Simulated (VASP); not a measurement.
# Sn32O63 (a cell with a defect) in VASP: a series of runs, part 2 of 2

VASP 6.6.1. The steps go on from the part before.

### Step 3. Single point, PBE

Contents of INCAR:

```
SYSTEM = Sn32O63
PREC     = Accurate       ! precision mode
ENCUT    = 520            ! plane-wave cutoff, eV
EDIFF    = 1E-6           ! SCF threshold, eV
ISMEAR   = -1             ! smearing method
SIGMA    = 0.01           ! smearing width, eV
LREAL    = Auto         
LASPH    = .TRUE.         ! aspherical terms in the spheres
NELM     = 120            ! most SCF steps
ALGO     = Normal         ! electronic algorithm
ISIF     = 2              ! what is computed and relaxed
LWAVE    = .FALSE.        ! write WAVECAR
LCHARG   = .FALSE.        ! write CHGCAR
GGA      = PE             ! functional
NBANDS   = 466            ! bands
GGA_COMPAT= .FALSE.
```

Contents of KPOINTS:

```
regular mesh
0
G
  1 1 1
  0 0 0
```

Contents of POSCAR:

```
Sn32O63
1.0
    0.0000000000      9.6543414900      6.4764427900
    9.6543414900      0.0000000000      6.4764427900
    9.6543414900      9.6543414900      0.0000000000
Sn O
32 63
Direct
    0.1248954054      0.1250914068      0.1227325070
    0.3653506907      0.3655223541      0.3755629110
    0.0000141290      0.0002099000     -0.0002251656
    0.2487596327      0.2489465097      0.2488883363
    0.1220374529      0.1222229214      0.6278803871
    0.3737386410      0.3739382637      0.8803771412
    0.0000322574      0.0002043907      0.4978881036
    0.2501899059      0.2503750153      0.7483883851
    0.1246641190      0.6253339222      0.1256204625
    0.3737677335      0.8756083885      0.3750310522
    0.0007857332      0.5008451615     -0.0001245057
    0.2487955813      0.7514432261      0.2499311465
    0.1246251905      0.6264631707      0.6241811916
    0.3748938939      0.8755549190      0.8753892412
   -0.0007477423      0.4995771816      0.5012702441
    0.2505285828      0.7496973124      0.7506703925
    0.6251409587      0.1248712366      0.1256124803
    0.8754218409      0.3739525762      0.3750346962
    0.5006529037      0.0009922496     -0.0001347961
    0.7512496457      0.2489807836      0.2499364481
    0.6262827556      0.1248068133      0.6241781099
    0.8753721911      0.3750959158      0.8753797688
    0.4993901381     -0.0005700553      0.5012726020
    0.7495160967      0.2507297589      0.7506646128
    0.6347021236      0.6348872704      0.1062106351
    0.8751532112      0.8753326439      0.3724801758
    0.5000161674      0.5002099592      0.0007955590
    0.7498427231      0.7500426808      0.2487292018
    0.6263038768      0.6264809643      0.6278282562
    0.8780114695      0.8782029598      0.8718999048
    0.5000270279      0.5001979412      0.5145549777
    0.7512869902      0.7514683371      0.7463679036
    0.0277018535      0.2213408344      0.3743886746
    0.2785650963      0.4710912728      0.1293867015
    0.2211589019      0.0278943264      0.3743638146
    0.4708816174      0.2787650289      0.1294124007
    0.0000385999      0.0002066615      0.1518592983
    0.2440262226      0.2441769228      0.4059112539
    0.0000250539      0.0002069499      0.3444667716
    0.2483267040      0.2485283297      0.0980936723
    0.0289451988      0.2223215615      0.8739101429
    0.2830276359      0.4740337447      0.6140532574
    0.2221411488      0.0291307761      0.8738926417
    0.4738631293      0.2831992194      0.6140496034
    0.0000305075      0.0002015077      0.6519889340
    0.2523918858      0.2525739265      0.8998248761
    0.0000222299      0.0002138923      0.8472893210
    0.2490329634      0.2492232922      0.5957099136
    0.0281723701      0.7207856662      0.3745806909
    0.2794568029      0.9720712067      0.1232991763
    0.2257109811      0.5273308205      0.3771677902
    0.4729068252      0.7745437684      0.1299598913
    0.0000635478      0.5001018003      0.1536852012
    0.2490368857      0.7511963273      0.4026287829
   -0.0017343403      0.5003752299      0.3479417238
    0.2507063862      0.7495329115      0.0974099551
    0.0287820285      0.7223604602      0.8745248481
    0.2778847499      0.9714448839      0.6254195848
    0.2224311590      0.5279496269      0.8761897991
    0.4722837719      0.7777996723      0.6263388762
   -0.0000202121      0.5003220057      0.6536154668
    0.2509175904      0.7493150485      0.9040656788
    0.0017379575      0.5000692356      0.8463597765
    0.2531888602      0.7470474505      0.5967413873
    0.5271449923      0.2258762316      0.3771748167
    0.7743410217      0.4730874403      0.1300049640
    0.7205958222      0.0283441433      0.3745851668
    0.9718753116      0.2796348752      0.1233238172
    0.4999073147      0.0002635513      0.1536766695
    0.7510116199      0.2492081965      0.4026348645
    0.5001684143     -0.0015227839      0.3479364722
    0.7493136906      0.2509319109      0.0974079631
    0.5277637794      0.2226222816      0.8762141975
    0.7776136599      0.4724752049      0.6263544370
    0.7221607968      0.0289763181      0.8744840636
    0.9712602270      0.2780615447      0.6254046885
    0.5001418408      0.0001517243      0.6536203158
    0.7491307641      0.2511063644      0.9040652624
    0.4998639891      0.0019452814      0.8463504325
    0.7468421429      0.2533895739      0.5967449340
    0.5261853746      0.7172005117      0.3708904050
    0.7778961601      0.9712863346      0.1249462415
    0.7170135029      0.5263697288      0.3708805563
    0.9710857422      0.7780947425      0.1249489273
    0.5000415121      0.5001957801      0.1613749534
    0.7476682688      0.7478302775      0.4045606536
    0.7510170750      0.7512179954      0.0937169545
    0.5291480801      0.7216605298      0.8788091451
    0.7788920174      0.9725278204      0.6232028121
    0.7214606805      0.5293463162      0.8788006730
    0.9723427387      0.7790774389      0.6231902222
    0.5000331620      0.5001958544      0.6600501190
    0.7560512992      0.7561932227      0.8938925993
    0.5000222897      0.5002098900      0.8493290097
    0.7517124214      0.7518987118      0.5947195107
```

Potentials or basis: VASP PAW PBE potentials, release 64 (Sn_d, O).

The run is started by

```bash
$ cat potpaw_PBE.64/Sn_d/POTCAR potpaw_PBE.64/O/POTCAR > POTCAR
$ mpirun -np 1 vasp_gam > vasp.out
```

Wall time 19 min (1 thread of AMD EPYC 9R45 (Zen 5), shared host); peak memory 1.5 GiB.

Results (log left out):

| Item | Value |
| --- | --- |
| Free energy | -588.9242 eV |
| Pressure | 2.6 GPa |
| Largest force | 0.047 eV/Å |
| Band gap on the k mesh | 2.00 eV |

Forces on the atoms (eV/Å):
```
Sn  -0.005 -0.005 -0.001
Sn   0.016  0.014  0.042
Sn  -0.005 -0.003  0.000
Sn   0.005  0.003 -0.002
Sn  -0.004 -0.001  0.008
Sn  -0.006 -0.003  0.012
Sn   0.008  0.006 -0.006
Sn  -0.007 -0.009  0.000
Sn   0.000 -0.002 -0.001
Sn  -0.001 -0.002  0.003
Sn   0.002 -0.002  0.003
Sn  -0.001  0.003  0.001
Sn   0.004 -0.001 -0.001
Sn   0.001 -0.004  0.002
Sn  -0.004  0.005  0.002
Sn   0.002 -0.002  0.004
Sn   0.001  0.003 -0.003
Sn  -0.003  0.000  0.001
Sn  -0.004  0.004  0.000
Sn   0.005 -0.001 -0.001
Sn   0.003  0.005 -0.001
Sn  -0.004 -0.002  0.001
Sn   0.004  0.000  0.001
Sn  -0.002  0.000  0.001
Sn   0.013  0.011 -0.030
Sn   0.007  0.005  0.000
Sn   0.008  0.008  0.000
Sn  -0.004 -0.004 -0.008
Sn   0.000  0.000 -0.014
Sn  -0.006 -0.005 -0.013
Sn  -0.019 -0.021 -0.002
Sn   0.003  0.004 -0.003
O    0.010 -0.010 -0.001
O    0.012 -0.008 -0.004
O   -0.010  0.012 -0.001
O   -0.010  0.013 -0.002
O   -0.010 -0.011 -0.001
O   -0.017 -0.018 -0.018
O    0.011  0.012  0.002
O    0.008  0.007 -0.006
O    0.014 -0.012  0.001
O    0.012 -0.023 -0.008
O   -0.010  0.011  0.000
O   -0.021  0.010 -0.008
O   -0.020 -0.020  0.001
O   -0.009 -0.010  0.005
O    0.017  0.018 -0.001
O    0.020  0.019 -0.004
O    0.011 -0.012 -0.002
O    0.015 -0.012  0.002
O    0.003  0.000  0.003
O    0.003  0.003 -0.004
O   -0.009 -0.009 -0.001
O   -0.013 -0.009 -0.001
O    0.010  0.011  0.001
O    0.010  0.013 -0.002
O    0.008 -0.011 -0.001
O    0.010 -0.012  0.000
O   -0.012  0.011  0.001
O   -0.010  0.008 -0.002
O   -0.009 -0.009  0.000
O   -0.012 -0.008  0.001
O    0.009  0.009 -0.001
O    0.009  0.015 -0.001
O    0.001  0.003  0.003
O    0.001  0.003 -0.004
O   -0.012  0.010 -0.001
O   -0.012  0.014  0.003
O   -0.007 -0.007 -0.001
O   -0.009 -0.014  0.000
O    0.010  0.010  0.001
O    0.012  0.009  0.000
O    0.013 -0.014  0.002
O    0.007 -0.009 -0.001
O   -0.012  0.011  0.000
O   -0.010  0.009  0.003
O   -0.009 -0.010  0.001
O   -0.009 -0.011  0.001
O    0.010  0.010 -0.001
O    0.014  0.008  0.001
O    0.010 -0.022  0.009
O    0.015 -0.010  0.000
O   -0.022  0.010  0.010
O   -0.011  0.016  0.000
O   -0.025 -0.026  0.000
O   -0.011 -0.011 -0.005
O    0.020  0.020  0.003
O    0.013 -0.007  0.002
O    0.014 -0.012  0.003
O   -0.008  0.016  0.003
O   -0.014  0.016  0.003
O    0.004  0.003  0.002
O   -0.019 -0.020  0.016
O    0.011  0.011 -0.003
O    0.010  0.009  0.008
```

Stress tensor (GPa, compression positive):
```
2.14 0.62 0.01
0.62 2.14 0.01
0.01 0.01 3.62
```

Levels at points of the mesh, in eV from the valence-band top:
```
           k point  band 409  band 410  band 411  band 412  band 413  band 414  band 415  band 416  band 417  band 418
(0.00, 0.00, 0.00)     -0.87     -0.87     -0.85     -0.42      0.00      2.00      2.71      2.85      3.45      3.48
```

Caveat: the k points lie up to 0.67 Å⁻¹ apart; spin-orbit coupling is left out, which moves the levels of the heavy elements.
